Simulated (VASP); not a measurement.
## MgTi7O15 (a cell with a defect): single point with PBE

The system is MgTi7O15 (a cell with a defect).

```
Ti Mg O
1.0
     4.64354    4.64354    0.00000
    -4.64354    4.64354    0.00000
     0.00000    0.00000    5.92737
Ti Mg O
7 1 15
Direct
  0.00004 0.49262 0.96569
  0.49997 0.94144 0.98240
  0.00006 0.00125 0.21101
  0.99999 0.49164 0.45311
  0.50006 0.02079 0.47273
  0.99995 0.99279 0.71488
  0.50003 0.53347 0.71128
  0.50003 0.49596 0.26096
  0.19902 0.47860 0.25247
  0.69820 0.01528 0.25938
  0.00003 0.19576 0.00300
  0.00004 0.78835 0.02863
  0.49997 0.67033 0.99919
  0.30182 0.01527 0.25945
  0.80101 0.47861 0.25240
  0.20954 0.49664 0.76751
  0.70192 0.99144 0.78257
  0.99996 0.19647 0.51864
  0.50004 0.71804 0.49833
  0.99996 0.78984 0.51235
  0.50004 0.29703 0.54123
  0.29805 0.99145 0.78257
  0.79049 0.49666 0.76756
```

```yaml
Program: VASP 6.6.1
Task: single point
Functional: PBE
Potentials_or_basis: VASP PAW PBE potentials, release 64 (Ti_sv, Mg, O)
Cutoff: 520 eV
k_mesh: 1 × 1 × 1
Occupations: fermi-dirac, width 0.01 eV
Spin: no spin polarisation
Dipole_correction: no
Further_INCAR_settings: ALGO = Normal; EDIFF = 1e-06; NBANDS = 105
```

- Pressure: 7.6 GPa
- Largest force: 0.148 eV/Å

Forces on the atoms (eV/Å):
```
Ti   0.002 -0.002  0.083
Ti  -0.049  0.048  0.103
Ti  -0.005  0.001  0.148
Ti  -0.004  0.005  0.145
Ti   0.020 -0.020  0.113
Ti   0.012 -0.008  0.128
Ti   0.036 -0.037  0.083
Mg  -0.008  0.008  0.017
O    0.086  0.075 -0.065
O    0.034  0.036 -0.052
O   -0.034  0.034 -0.075
O    0.041 -0.041 -0.069
O    0.062 -0.061  0.050
O   -0.035 -0.033 -0.052
O   -0.075 -0.086 -0.064
O    0.022  0.021 -0.050
O    0.017  0.035 -0.056
O   -0.041  0.041 -0.062
O   -0.034  0.034 -0.100
O    0.031 -0.030 -0.065
O   -0.019  0.019 -0.050
O   -0.035 -0.017 -0.057
O   -0.021 -0.022 -0.051
```

Stress tensor (GPa, compression positive):
```
 5.47 -2.73  0.28
-2.73  5.48 -0.28
 0.28 -0.28 11.71
```

Levels at points of the mesh, in eV from the Fermi level:
| k point | band 86 | band 87 | band 88 | band 89 | band 90 | band 91 |
| --- | --- | --- | --- | --- | --- | --- |
| (0.00, 0.00, 0.00) | -0.75 | -0.67 | -0.25 | 2.39 | 2.70 | 2.96 |

Wall time 79 s on 1 thread of Intel Xeon 8481C, with other jobs on the host, peak memory 0.32 GiB.

Caveat: the k points lie up to 1.06 Å⁻¹ apart, too coarse for converged energies, forces and pressures.
